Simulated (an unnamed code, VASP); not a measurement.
**Sr in VASP and in the unnamed code**

File INCAR:

```
PREC     = Accurate       # precision mode
ENCUT    = 520            # plane-wave cutoff, eV
EDIFF    = 1E-6           # SCF threshold, eV
ISMEAR   = -1             # smearing method
SIGMA    = 0.05           # smearing width, eV
LREAL    = F              # projectors in reciprocal space
LASPH    = T              # aspherical terms in the spheres
NELM     = 60             # most SCF steps
ALGO     = Normal         # electronic algorithm
ISIF     = 2              # what is computed and relaxed
LWAVE    = F              # write WAVECAR
LCHARG   = T              # write CHGCAR
GGA      = PE             # functional
LELF     = T              # ELF
LVHAR    = T            
NBANDS   = 11             # bands
```

File KPOINTS:

```
Automatic mesh
0
Gamma
  14 14 14
```

POSCAR

```
Sr
1.0
   -2.4250000000      2.4250000000      2.4250000000
    2.4250000000     -2.4250000000      2.4250000000
    2.4250000000      2.4250000000     -2.4250000000
Sr
1
Direct
    0.0000000000      0.0000000000      0.0000000000
```

Input for the unnamed code:

```yaml
crystal:
  lattice:
    - [-2.425, 2.425, 2.425]
    - [2.425, -2.425, 2.425]
    - [2.425, 2.425, -2.425]
  atoms:
    - { symbol: Sr, position: [0.0, 0.0, 0.0] }
kpoints:
  mp_grid: { grid: [14, 14, 14] }
scf:
  occupations: { method: fermi_dirac, width: 0.05 }
hamiltonian:
  xc: pbe
  pseudopotentials: { kind: all_electron, lapw: { basis_error: 0.0005 } }
output:
  forces: true
  stress: true
  eigenvalues: true
```

Alike in both runs: task single point; functional PBE; k mesh 14 × 14 × 14; occupations fermi-dirac, width 0.05 eV; no spin polarisation.

|  | VASP | unnamed code |
| --- | --- | --- |
| version | VASP 6.6.1 | unnamed code |
| potentials or method | VASP PAW PBE potentials, release 64 (Sr_sv), cutoff 520 eV | all-electron LAPW, scalar-relativistic |

```tsv
	VASP	unnamed code	unnamed code less VASP
pressure (GPa)	-0.6	-0.6	-0.01
```

The unnamed code ran all-electron here, and VASP with PAW potentials.
